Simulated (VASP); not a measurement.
A run of VASP 6.6.1 is set up as follows.

The input INCAR:

```
PREC = Accurate ; ENCUT = 520
EDIFF = 1E-6 ; ISMEAR = 0
SIGMA = 0.0827 ; LREAL = F
LASPH = T ; NELM = 150
ALGO = Normal ; ISIF = 2
LWAVE = F ; LCHARG = T
LMAXMIX = 4 ; LDAU = T
LDAUTYPE = 2 ; LDAUL = -1 -1 2
LDAUU = 0 0 4.73 ; LDAUJ = 0 0 0
LDAUPRINT = 1 ; GGA = PS
LVHAR = T ; NBANDS = 99
KPAR = 2
```

File KPOINTS:

```
regular mesh
0
Gamma
  6 6 6
```

POSCAR

```
Lu2TiS4
1.0
    0.0000000000      5.4077201300      5.4077201300
    5.4077201300      0.0000000000      5.4077201300
    5.4077201300      5.4077201300      0.0000000000
Lu S Ti
4 8 2
Direct
    0.6250000000      0.6250000000      0.6250000000
    0.1250000000      0.6250000000      0.6250000000
    0.6250000000      0.6250000000      0.1250000000
    0.6250000000      0.1250000000      0.6250000000
    0.3740000000      0.3740000000      0.3740000000
    0.3720000000      0.8760000000      0.8760000000
    0.3740000000      0.3740000000      0.8780000000
    0.8760000000      0.3720000000      0.8760000000
    0.8780000000      0.3740000000      0.3740000000
    0.8760000000      0.8760000000      0.8760000000
    0.3740000000      0.8780000000      0.3740000000
    0.8760000000      0.8760000000      0.3720000000
    0.0000000000      0.0000000000      0.0000000000
    0.2500000000      0.2500000000      0.2500000000
```

Potentials or basis: VASP PAW PBE potentials, release 64 (Lu, S, Ti_sv).

Launch:

```console
$ cat potpaw_PBE.64/Lu/POTCAR potpaw_PBE.64/S/POTCAR potpaw_PBE.64/Ti_sv/POTCAR > POTCAR
$ mpirun -np 2 vasp_std > vasp.out
```

(1) Predict the largest force.

(2) Predict the pressure.

## Answers

(1) 0.928 eV/Å.

(2) -1.9 GPa.

Caveat: the PAW data sets were made with another functional, which shifts forces and pressure a little; U without spin polarisation on a metal has little footing.

The PBEsol+U single point behind this (14 atoms in its input) needed 11 min of wall time on 2 MPI ranks of Intel Xeon Platinum 8259CL (Skylake/Cascade Lake). The host was shared with other jobs.
